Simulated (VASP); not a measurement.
# Fe (Fm-3m) in VASP: single point with PBE

Aim: the single point of Fe with PBE.

All numbers are computed with VASP 6.6.1; they aren't measurements. Logs are shortened: lines on timing, memory, paths and dates and some standing lists are left out, and cuts for length are marked.

**1. The cell of the first run**

It takes space group Fm-3m (No. 225, cubic). Conventional cell: a = 3.616 Å, b = 3.616 Å, c = 3.616 Å, α = 90.00°, β = 90.00°, γ = 90.00°. Fe (site symmetry m-3m) has 12 Fe at 2.56 Å within 3.4 Å.

This isn't the form of Fe at room conditions, which is bcc.

**2. Single point, PBE, collinear spin, ferromagnetic start**

The input, INCAR:

```
SYSTEM = Fe
ALGO     = All            ! electronic algorithm
EDIFF    = 1E-6           ! SCF threshold, eV
ENCUT    = 540            ! plane-wave cutoff, eV
GGA      = PE             ! functional
GGA_COMPAT= .FALSE.      
ISEARCH  = 1            
ISIF     = 2              ! what is computed and relaxed
ISMEAR   = 0              ! smearing method
ISPIN    = 2              ! spin polarisation
KPAR     = 4            
LASPH    = .TRUE.         ! aspherical terms in the spheres
LCHARG   = .TRUE.         ! write CHGCAR
LMAXMIX  = 4              ! l up to which the mixer works
LORBIT   = 11             ! projections on sites
LREAL    = .FALSE.        ! projectors in reciprocal space
LVHAR    = .TRUE.       
LWAVE    = .FALSE.        ! write WAVECAR
MAGMOM   = 2.5            ! initial moments
NBANDS   = 14             ! bands
NELM     = 300            ! most SCF steps
PREC     = Accurate       ! precision mode
SIGMA    = 0.05           ! smearing width, eV
```

The input, KPOINTS:

```
k-points
0
G
  20 20 20
  0 0 0
```

The input, POSCAR:

```
Fe
1.0
    0.0000000000      1.8079891795      1.8079891795
    1.8079891795      0.0000000000      1.8079891795
    1.8079891795      1.8079891795      0.0000000000
Fe
1
Direct
    0.0000000000      0.0000000000      0.0000000000
```

Potentials or basis: VASP PAW PBE potentials, release 64 (Fe).

Launch:

```console
$ cat potpaw_PBE.64/Fe/POTCAR > POTCAR
$ mpirun -np 4 vasp_std > vasp.out
```

OUTCAR:

```text
SYSTEM = Fe
   EDIFF = 1E-6
   ENCUT = 540
   GGA = PE
   ISIF = 2
   ISMEAR = 0
   ISPIN = 2
   LASPH = .TRUE.
   LORBIT = 11
   LREAL = .FALSE.
   NELM = 300
   PREC = Accurate

 ion  position               nearest neighbor table
   1  0.000  0.000  0.000-

  LATTYP: Found a face centered cubic cell.
 ALAT       =     3.6159783590

  Lattice vectors:

 A1 = (   0.0000000000,   1.8079891795,   1.8079891795)
 A2 = (   1.8079891795,   0.0000000000,   1.8079891795)
 A3 = (   1.8079891795,   1.8079891795,   0.0000000000)

Analysis of symmetry for initial positions (statically):
=====================================================================
 Subroutine PRICEL returns:
 Original cell was already a primitive cell.

 Routine SETGRP: Setting up the symmetry group for a
 face centered cubic supercell.

 Subroutine GETGRP returns: Found 48 space group operations
 (whereof 48 operations were pure point group operations)
 out of a pool of 48 trial point group operations.

The static configuration has the point symmetry O_h .

Analysis of symmetry for dynamics (positions and initial velocities):
=====================================================================
 Subroutine PRICEL returns:
 Original cell was already a primitive cell.

 Routine SETGRP: Setting up the symmetry group for a
 face centered cubic supercell.

 Subroutine GETGRP returns: Found 48 space group operations
 (whereof 48 operations were pure point group operations)
 out of a pool of 48 trial point group operations.

The dynamic configuration has the point symmetry O_h .

Analysis of structural, dynamic, and magnetic symmetry:
=====================================================================
 Subroutine PRICEL returns:
 Original cell was already a primitive cell.

 Routine SETGRP: Setting up the symmetry group for a
 face centered cubic supercell.

 Subroutine GETGRP returns: Found 48 space group operations
 (whereof 48 operations were pure point group operations)
 out of a pool of 48 trial point group operations.

The overall configuration has the point symmetry O_h .

 Subroutine INISYM returns: Found 48 space group operations
 (whereof 48 operations are pure point group operations),
 and found     1 'primitive' translations

----------------------------------------------------------------------------------------

                                     Primitive cell
[... 122 lines left out ...]
  energy-cutoff  :      540.00
  volume of cell :       11.82
 maximum number of plane-waves:       345
   NGX =  9   NGY =  9   NGZ =  9

 number of electron       8.0000005 magnetization       2.5958152

 Free energy of the ion-electron system (eV)
  ---------------------------------------------------
  ext. energy  EPLUGINS =         0.00000000
  ---------------------------------------------------
  free energy    TOTEN  =        -8.08337124 eV

  energy without entropy =       -8.08188974  energy(sigma->0) =       -8.08263049

 E-fermi :   5.6357     XC(G=0): -12.8778

 val. band max:        5.6340627362   @ k =   0.4000   0.1500   0.0000
 cond. band min:       5.6396710668   @ k =   0.3500   0.1000   0.0000
 fundamental gap:      0.0056083306
 Fermi energy:         5.6357057556

 spin component 1

 k-point     1 :       0.0000    0.0000    0.0000
  band No.  band energies     occupation
      1      -2.8185      1.00000
      2       3.1825      1.00000
      3       3.1825      1.00000
      4       3.1825      1.00000
      5       4.1881      1.00000
      6       4.1881      1.00000
      7      27.5680      0.00000
      8      31.7210      0.00000
      9      31.7210      0.00000
     10      31.7210      0.00000
     11      34.5681      0.00000
     12      34.5681      0.00000
     13      34.5681      0.00000
     14      37.1571      0.00000
[... 379 lines left out ...]
      3       3.1638      1.00000
      4       3.5928      1.00000
      5       4.7523      1.00000
      6       5.1566      1.00000
      7      14.9281      0.00000
      8      26.0391      0.00000
      9      28.5266      0.00000
     10      30.6394      0.00000
     11      31.9913      0.00000
     12      33.7546      0.00000
     13      38.1204      0.00000
     14      44.0965      0.00000

 [... further k-points ...]

 spin component 2

 k-point     1 :       0.0000    0.0000    0.0000
  band No.  band energies     occupation
      1      -2.5640      1.00000
      2       5.5509      0.99060
      3       5.5509      0.99055
      4       5.5509      0.99055
      5       7.1828      0.00000
      6       7.1829      0.00000
      7      27.2058      0.00000
      8      32.1185      0.00000
      9      32.1185      0.00000
     10      32.1185      0.00000
     11      35.3261      0.00000
     12      35.3261      0.00000
     13      35.3262      0.00000
     14      36.5284      0.00000
[... 379 lines left out ...]
      3       5.6526      0.30104
      4       5.7358      0.00202
      5       7.5571      0.00000
      6       7.9059      0.00000
      7      16.1222      0.00000
      8      26.0082      0.00000
      9      29.0704      0.00000
     10      31.4178      0.00000
     11      32.6604      0.00000
     12      34.2994      0.00000
     13      38.5317      0.00000
     14      45.0071      0.00000

 [... further k-points ...]

------------------------ aborting loop because EDIFF is reached ----------------------------------------

  FORCE on cell =-STRESS in cart. coord.  units (eV):
  Direction    XX          YY          ZZ          XY          YZ          ZX
  --------------------------------------------------------------------------------------
  -------------------------------------------------------------------------------------
  Total        0.2693538      0.2693538      0.2693538     -0.0000000      0.0000000     -0.0000000
  in kB       36.5103726     36.5103726     36.5103726     -0.0000000      0.0000000     -0.0000000
  external PRESSURE =      36.5103726 kB  Pullay stress =       0.0000000 kB

 VOLUME and BASIS-vectors are now :
 -----------------------------------------------------------------------------
  energy-cutoff  :      540.00
  volume of cell :       11.82
      direct lattice vectors                 reciprocal lattice vectors
     0.000000000  1.807989180  1.807989180    -0.276550328  0.276550328  0.276550328
     1.807989180  0.000000000  1.807989180     0.276550328 -0.276550328  0.276550328
     1.807989180  1.807989180  0.000000000     0.276550328  0.276550328 -0.276550328

 POSITION                                       TOTAL-FORCE (eV/Angst)
 -----------------------------------------------------------------------------------
      0.00000      0.00000      0.00000         0.000000      0.000000      0.000000
 -----------------------------------------------------------------------------------
    total drift:                                0.000000      0.000000      0.000000

  FREE ENERGIE OF THE ION-ELECTRON SYSTEM (eV)
  ---------------------------------------------------
  free  energy   TOTEN  =        -8.0833712379 eV

  energy  without entropy=       -8.0818901026  energy(sigma->0) =       -8.08263067

 total charge

# of ion       s       p       d       tot
------------------------------------------
    1        0.481   0.514   6.194   7.189

 magnetization (x)

# of ion       s       p       d       tot
------------------------------------------
    1       -0.016  -0.050   2.656   2.590
```

Wall time 68 s (4 MPI ranks of Intel Xeon Platinum 8175M at 2.50GHz (Skylake/Cascade Lake), shared host); peak memory 0.25 GiB.

What came out:

| Item | Value |
| --- | --- |
| Free energy | -8.0834 eV |
| Pressure | 3.7 GPa |
| Net moment | 2.60 μB per cell |
| Site moments | Fe +2.59 μB |
| Valence electrons inside the program's atomic spheres | Fe 7.19 |

Caveat: the cell stands under pressure.
